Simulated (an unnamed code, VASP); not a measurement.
## Na in VASP and in the unnamed code

INCAR

```
PREC     = Accurate       # precision mode
ENCUT    = 520            # plane-wave cutoff, eV
EDIFF    = 1E-7           # SCF threshold, eV
ISMEAR   = 0              # smearing method
SIGMA    = 0.15           # smearing width, eV
LREAL    = F              # projectors in reciprocal space
LASPH    = T              # aspherical terms in the spheres
NELM     = 60             # most SCF steps
ALGO     = Fast           # electronic algorithm
ISIF     = 2              # what is computed and relaxed
LWAVE    = F              # write WAVECAR
LCHARG   = T              # write CHGCAR
LELF     = T              # ELF
LVHAR    = T            
NBANDS   = 14             # bands
```

The input KPOINTS:

```
regular mesh
0
Gamma
  15 15 8
```

Contents of POSCAR:

```
Na
1.0
    3.6209798977      0.0000000000      0.0000000000
   -1.8104899489      3.1358605780      0.0000000000
    0.0000000000      0.0000000000      5.8981745703
Na
2
Direct
    0.2044455700      0.6666666667      0.2500000000
    0.7955544300      0.3333333333      0.7500000000
```

Input for the unnamed code:

```yaml
crystal:
  lattice:
    - [3.6209798977, 0.0, 0.0]
    - [-1.8104899489, 3.135860578, 0.0]
    - [0.0, 0.0, 5.8981745703]
  atoms:
    - { symbol: Na, position: [0.20444557, 0.6666666667, 0.25] }
    - { symbol: Na, position: [0.79555443, 0.3333333333, 0.75] }
basis:
  ecutwfc: 520.0
kpoints:
  mp_grid: { grid: [15, 15, 8] }
hamiltonian:
  xc: lda
  pseudopotentials: { kind: paw }
scf:
  occupations: { method: gaussian, width: 0.15 }
output:
  forces: true
  stress: true
  eigenvalues: true
```

Change from the starting cell: mode 4 frozen in at -0.467 Å, equal normal strain along x and y +0.0000.

Alike in both runs: task single point; functional LDA; k mesh 15 × 15 × 8; occupations gaussian, width 0.15 eV; no spin polarisation.

```csv
,VASP,unnamed code
version,VASP 6.6.1,unnamed code
potentials or method,"VASP PAW LDA potentials, release 64 (Na_pv)","scalar-relativistic, plane waves, PAW"
plane-wave cutoff (eV),520,520
valence electrons in the cell,14,18
```

|  | VASP | unnamed code | unnamed code less VASP |
| --- | --- | --- | --- |
| gap on the k mesh at the Fermi level (eV) | none | none | - |
| pressure (GPa) | 0.0 | 0.1 | +0.10 |
| traceless stress, the component that is largest in VASP (GPa) | 0.62 | 0.62 | 0.000 |
| rms of the force components (eV/Å) | 0.071 | 0.071 | -0.0003 |

LDA's correlation is that of Perdew and Zunger in VASP and of Perdew and Wang (1992) in the unnamed code. Atom by atom the forces differ by 0.000 eV/Å (rms over components). A gap of «none» marks a metal or a gap that the smearing closes. VASP's potentials hold 14 valence electrons a cell and the unnamed code's 18, so a difference there can come from the potentials and not from the codes.

Run times:

- unnamed code: 45 s of wall time on 1 thread of an Arm Neoverse N1, started by `dft run input.yaml --threads 1 --pin off --max-ram 2048MiB --backend cpu --events-out ev --progress --plain --runs-dir out`.

Each time is that of a single run on a host shared with other jobs, which can slow it. A run may also have computed things that aren't shown. The unnamed code was a development build. These times show the scale of the cost.
